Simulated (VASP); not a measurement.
A run of VASP 6.6.1 is set up as follows.

The input INCAR:

```
ALGO = Normal ; EDIFF = 1E-6
ENCUT = 600 ; GGA = PS
GGA_COMPAT = F ; ISIF = 2
ISMEAR = -1 ; LASPH = T
LCHARG = F ; LREAL = F
LWAVE = F ; NBANDS = 16
NELM = 120 ; PREC = Accurate
SIGMA = 0.1
```

The input KPOINTS:

```
k-points
0
Gamma
  12 12 11
```

Contents of POSCAR:

```
WC
1.0
    2.9065000000      0.0000000000      0.0000000000
   -1.4532500000      2.5171030000      0.0000000000
    0.0000000000      0.0000000000      2.8366000000
W C
1 1
Direct
    0.0000000000      0.0000000000      0.0000000000
    0.6666666667      0.3333333333      0.5000000000
```

Potentials or basis: VASP PAW PBE potentials, release 64 (W_sv, C).

Run with:

```bash
$ cat potpaw_PBE.64/W_sv/POTCAR potpaw_PBE.64/C/POTCAR > POTCAR
$ mpirun -np 1 vasp_std > vasp.out
```

Q: Predict the band gap on the k mesh.

A: Zero (bands 9 and 10 overlap by 1.16 eV).

Q: Estimate the pressure.

A: -2.3 GPa.

Stress tensor (GPa, compression positive):
```
-2.07  0.00  0.00
 0.00 -2.07  0.00
 0.00  0.00 -2.80
```

Caveat: the PAW data sets were made with another functional, which shifts forces and pressure a little; spin-orbit coupling is left out, which moves the levels of the heavy elements.

Cost: the PBEsol single point behind this (2 atoms in its input) took 22 s of wall time on one MPI rank of Intel Xeon 8481C. The host was shared with other jobs, which can slow a run.
